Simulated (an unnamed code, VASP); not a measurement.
## SnO in VASP and in the unnamed code

```xyz
4
Lattice="3.8020 0.0000 0.0000 0.0000 3.8020 0.0000 0.0000 0.0000 4.8360" Properties=species:S:1:pos:R:3 pbc="T T T"
Sn    0.0000    1.9010    1.3784
Sn    1.9010    0.0000    3.6826
O     0.0000    0.0000    0.0000
O     1.9010    1.9010    0.0000
```

Alike in both runs: task single point; functional PBEsol; dispersion D3(BJ); k mesh 12 × 12 × 10; occupations gaussian, width 0.15 eV; no spin polarisation.

|  | VASP | unnamed code |
| --- | --- | --- |
| version | VASP 6.6.1 | unnamed code |
| potentials or method | VASP PAW PBE potentials, release 64 (Sn_d, O) | scalar-relativistic, plane waves, PAW |
| plane-wave cutoff (eV) | 520 | 420 |
| valence electrons in the cell | 40 | 40 |

```tsv
	VASP	unnamed code	unnamed code less VASP
gap on the k mesh at the Fermi level (eV)	none	none	-
pressure (GPa)	-8.1	-8.3	-0.15
traceless stress, the component that is largest in VASP (GPa)	-3.69	-3.73	-0.043
rms of the force components (eV/Å)	0.763	0.783	+0.0208
```

VASP's potentials were made for PBE, not for PBEsol. Atom by atom the forces differ by 0.026 eV/Å (rms over components). A gap of «none» marks a metal or a gap that the smearing closes.

Cost of the runs:

|  | VASP | unnamed code |
| --- | --- | --- |
| wall time | not given | 16 s |
| run on | 1 core | 1 thread |
| processor | Intel Xeon 8259CL | Intel Xeon 6975P-C (Granite Rapids) |
| launch command | `mpirun -np 1 vasp_std > vasp.out` | `dft run input.yaml --threads 1 --pin off --max-ram 2560MiB --backend cpu --events-out ev --progress --plain --runs-dir out` |

Each time is that of a single run on a host shared with other jobs, which can slow it. A run may also have computed things that aren't shown. The unnamed code was a development build. These times show the scale of the cost.
